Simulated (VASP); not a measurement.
Wanted: the native input for a VASP 6.6.1 run.

```
Task                   : single point
Functional             : PBE
Dispersion             : D3(BJ)
Potentials or basis    : VASP PAW PBE potentials, release 64 (S, Hf_pv)
Cutoff                 : 400 eV
k mesh                 : 12 × 12 × 1
Occupations            : gaussian, width 0.04 eV
Spin                   : no spin polarisation
Dipole correction      : yes
Further INCAR settings : ALGO = Normal; EDIFF = 1e-06; NBANDS = 18; NELMDL = -8
```

The structure of HfS2 (v_hb.a) lies in POSCAR:

```
HfS2
1.0
    3.5708954738      0.0000000000      0.0000000000
   -1.7854477369      3.0924861946      0.0000000000
    0.0000000000      0.0000000000     22.4800000000
S Hf
2 1
Direct
    0.3333333333      0.6666666667      0.3371248836
    0.6666666667      0.3333333333      0.4686366384
    0.0000000000      0.0000000000      0.4027480057
```

These files were run (other wordings do the same):

INCAR

```
PREC = Accurate
ENCUT = 400
EDIFF = 1E-6
ISMEAR = 0
SIGMA = 0.04
LREAL = F
LASPH = T
NELM = 120
ALGO = Normal
ISIF = 2
LWAVE = F
LCHARG = F
LDIPOL = T
IDIPOL = 3
DIPOL = 0.5 0.5 0.403
GGA = PE
IVDW = 12
NBANDS = 18
GGA_COMPAT = F
NELMDL = -8
```

KPOINTS

```
Automatic mesh
0
Gamma
  12 12 1
```

Potentials or basis: VASP PAW PBE potentials, release 64 (S, Hf_pv).

Run with:

```sh
$ cat potpaw_PBE.64/S/POTCAR potpaw_PBE.64/Hf_pv/POTCAR > POTCAR
$ mpirun -np 1 vasp_std > vasp.out
```

It gave:

```
Largest force              : 0.114 eV/Å
Band gap on the k mesh     : 1.05 eV, indirect (least direct gap 2.05 eV)
Dispersion energy per atom : -0.234 eV
```

Caveat: spin-orbit coupling is left out, which moves the levels of the heavy elements.

Run time: 2.7 min on 1 thread of Intel Xeon 8259CL, with other jobs on the host, peak memory 0.28 GiB.
